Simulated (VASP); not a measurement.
Input of a VASP 6.6.1 run:

Contents of INCAR:

```
PREC = Accurate
ENCUT = 520
EDIFF = 1E-6
ISMEAR = 0
SIGMA = 0.1
LREAL = F
LASPH = T
NELM = 60
ALGO = Normal
ISIF = 2
LWAVE = F
LCHARG = F
GGA = PE
NBANDS = 56
```

KPOINTS

```
Automatic mesh
0
Gamma
  4 4 4
```

The input POSCAR:

```
In5Sb3As2
1.0
    6.7157672200      0.0000000000      0.0000000000
    0.0000000000      5.7216281600      0.0000000000
   -0.2717639500      0.0000000000      6.9112465500
In Sb As
5 3 2
Direct
    0.0000000000      0.0000000000      0.0000000000
    0.4000000000      0.0000000000      0.2000000000
    0.8000000000      0.0000000000      0.4000000000
    0.2000000000      0.0000000000      0.6000000000
    0.6000000000      0.0000000000      0.8000000000
    0.2500000000      0.5000000000      0.5000000000
    0.6500000000      0.5000000000      0.7000000000
    0.4500000000      0.5000000000      0.1000000000
    0.8500000000      0.5000000000      0.3000000000
    0.0500000000      0.5000000000      0.9000000000
```

Potentials or basis: VASP PAW PBE potentials, release 64 (In_d, Sb, As).

The run is started by

```bash
$ cat potpaw_PBE.64/In_d/POTCAR potpaw_PBE.64/Sb/POTCAR potpaw_PBE.64/As/POTCAR > POTCAR
$ mpirun -np 1 vasp_std > vasp.out
```

Estimate the pressure.

1.2 GPa.

What does it give for the band gap on the k mesh?

Zero (bands 45 and 46 overlap by 1.56 eV).

Estimate the largest force.

0.754 eV/Å.

Forces in eV/Å, atoms in the order of the input:
```
In  -0.005  0.000  0.000
In  -0.093  0.000  0.102
In   0.075  0.000 -0.065
In  -0.139  0.000  0.126
In  -0.012  0.000  0.171
Sb  -0.579  0.000 -0.040
Sb   0.720  0.000 -0.226
Sb   0.055  0.000 -0.149
As  -0.005  0.000 -0.070
As  -0.017  0.000  0.151
```

Caveat: spin-orbit coupling is left out, which moves the levels of the heavy elements.

The PBE single point behind this (10 atoms in its input) needed 10 min of wall time on one MPI rank of Intel Xeon 6975P-C. The host was shared with other jobs.
